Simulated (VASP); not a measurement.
Here is a VASP 6.6.1 calculation.

Contents of INCAR:

```
ALGO = Normal ; EDIFF = 1E-7
ENCUT = 520 ; GGA = PE
ISIF = 2 ; ISMEAR = 0
LASPH = True ; LCHARG = False
LREAL = Auto ; LWAVE = False
NBANDS = 76 ; NELM = 100
PREC = Accurate ; SIGMA = 0.1
```

Contents of KPOINTS:

```
k-points
0
Gamma
  3 3 3
```

File POSCAR:

```
BeRhF2
1.0
    4.9843750000      0.0567000000      0.0143620000
    0.0654720000      5.7325640000      0.0009820000
    0.0134880000      0.0007990000      4.6426510000
F Be Rh
8 4 4
Direct
    0.1456373243      0.1420561774      0.4183170041
    0.8811005293      0.8247510400      0.9968452784
    0.3914889423      0.6913402554      0.9528376222
    0.6440790369      0.3017830594      0.4217978879
   -0.0054087513      0.5320094578      0.3522035680
    0.9471142777      0.4697625975      0.8203569982
    0.4255328547      0.0302168663      0.7949524580
    0.5080485707      0.9275282426      0.2999167014
    0.1087024947      0.6171995038      0.0399404833
    0.8578045599      0.3978673714      0.5585872178
    0.4422472056      0.1290572057      0.4917297707
    0.6083209655      0.8882682973      0.9816492807
    0.0853762063      0.1337601003      0.9972887203
    0.9059713891      0.8831400711      0.5224577930
    0.4085580090      0.6142672692      0.5072929409
    0.5872918168      0.3635490753      0.9952598870
```

Potentials or basis: VASP PAW PBE potentials, release 64 (F, Be, Rh_pv).

The run is started by

```console
$ cat potpaw_PBE.64/F/POTCAR potpaw_PBE.64/Be/POTCAR potpaw_PBE.64/Rh_pv/POTCAR > POTCAR
$ mpirun -np 1 vasp_std > vasp.out
```

Task: Predict the pressure.

Result: 70.9 GPa.

Task: What does it give for the largest force?

Result: 4.663 eV/Å.

Stress tensor (GPa, compression positive):
```
58.64  2.33  0.76
 2.33 74.57 -1.54
 0.76 -1.54 79.45
```

Caveat: the k points lie up to 0.45 Å⁻¹ apart; forces of over 1 eV/Å act on the atoms, so gaps and moduli don't describe the material at rest.

Time and hardware: the PBE single point behind this (16 atoms in its input) needed 5.2 min (wall time) on one MPI rank of Intel Xeon Platinum 8259CL (Skylake/Cascade Lake). The host was shared with other jobs.
